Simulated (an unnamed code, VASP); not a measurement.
# Two plane-wave programs on K2BRu2

File INCAR:

```
PREC = Accurate
ENCUT = 520
EDIFF = 1E-6
ISMEAR = 0
SIGMA = 0.1
LREAL = F
LASPH = T
NELM = 150
ALGO = Fast
ISIF = 2
LWAVE = F
LCHARG = F
ISPIN = 2
MAGMOM = 0 0 0 1 1
LORBIT = 11
LMAXMIX = 4
GGA = PE
NBANDS = 36
```

File KPOINTS:

```
Automatic mesh
0
Gamma
  4 4 4
```

Contents of POSCAR:

```
K2BRu2
1.0
    4.0851977713      0.0000000000      0.0000000000
    0.0000000000      4.0851977713      0.0000000000
    0.0000000000      0.0000000000      6.0699541739
K B Ru
2 1 2
Direct
    0.5000000000      0.0000000000      0.0608889248
    0.0000000000      0.5000000000      0.0608889248
    0.0000000000      0.0000000000      0.6437173331
    0.5000000000      0.0000000000      0.5596255637
    0.0000000000      0.5000000000      0.5596255637
```

Input for the unnamed code:

```yaml
crystal:
  lattice:
    - [4.0851977713, 0.0, 0.0]
    - [0.0, 4.0851977713, 0.0]
    - [0.0, 0.0, 6.0699541739]
  atoms:
    - { symbol: K, position: [0.5, 0.0, 0.0608889248] }
    - { symbol: K, position: [0.0, 0.5, 0.0608889248] }
    - { symbol: B, position: [0.0, 0.0, 0.6437173331] }
    - { symbol: Ru, position: [0.5, 0.0, 0.5596255637], spin: 1.0 }
    - { symbol: Ru, position: [0.0, 0.5, 0.5596255637], spin: 1.0 }
basis:
  ecutwfc: 420
kpoints:
  mp_grid: { grid: [4, 4, 4] }
hamiltonian:
  xc: pbe
scf:
  occupations: { method: gaussian, width: 0.1 }
  lower_state_search: "off"
output:
  forces: true
  stress: true
  eigenvalues: true
  populations: true
magnetization:
  spin_polarized: true
```

Alike in both runs: task single point; functional PBE; k mesh 4 × 4 × 4; occupations gaussian, width 0.1 eV; collinear spin.

|  | VASP | unnamed code |
| --- | --- | --- |
| version | VASP 6.6.1 | unnamed code |
| potentials or method | VASP PAW PBE potentials, release 64 (K_sv, B, Ru_pv) | scalar-relativistic, plane waves, PAW |
| plane-wave cutoff (eV) | 520 | 420 |
| valence electrons in the cell | 49 | 53 |

VASP gave:

```
gap on the k mesh at the Fermi level (eV)                     : none
pressure (GPa)                                                : 0.7
traceless stress, the component that is largest in VASP (GPa) : -0.88
rms of the force components (eV/Å)                            : 0.010
net moment per atom (μB)                                      : 0.35
size of the moment on the site where the two differ most (μB) : 0.88
```

Q: Estimate the unnamed code's values.

A: gap on the k mesh at the Fermi level (eV): none; pressure (GPa): 0.6; traceless stress, the component that is largest in VASP (GPa): -0.88; rms of the force components (eV/Å): 0.010; net moment per atom (μB): 0.35; size of the moment on the site where the two differ most (μB): 0.68.

Site moments also hang on the region over which each program counts them. Atom by atom the forces differ by 0.001 eV/Å (rms over components). A gap of «none» marks a metal or a gap that the smearing closes. VASP's potentials hold 49 valence electrons a cell and the unnamed code's 53, so a difference there can come from the potentials and not from the codes.

The k mesh is coarse, so the values compare programs but aren't converged.

Time and hardware:

|  | unnamed code | VASP |
| --- | --- | --- |
| wall time | 33 s | not given |
| run on | 1 thread | 1 core |
| processor | Arm Neoverse N1 | AMD EPYC 7R13 (Zen 3) |
| launch command | `dft run input.yaml --threads 1 --pin off --max-ram 2560MiB --backend cpu --events-out ev --progress --plain --runs-dir out` | `mpirun -np 1 vasp_std > vasp.out` |

Each time is that of a single run on a shared host, so it is rough. A run may also have computed things that aren't shown. The unnamed code was a development build. These times show the scale of the cost.
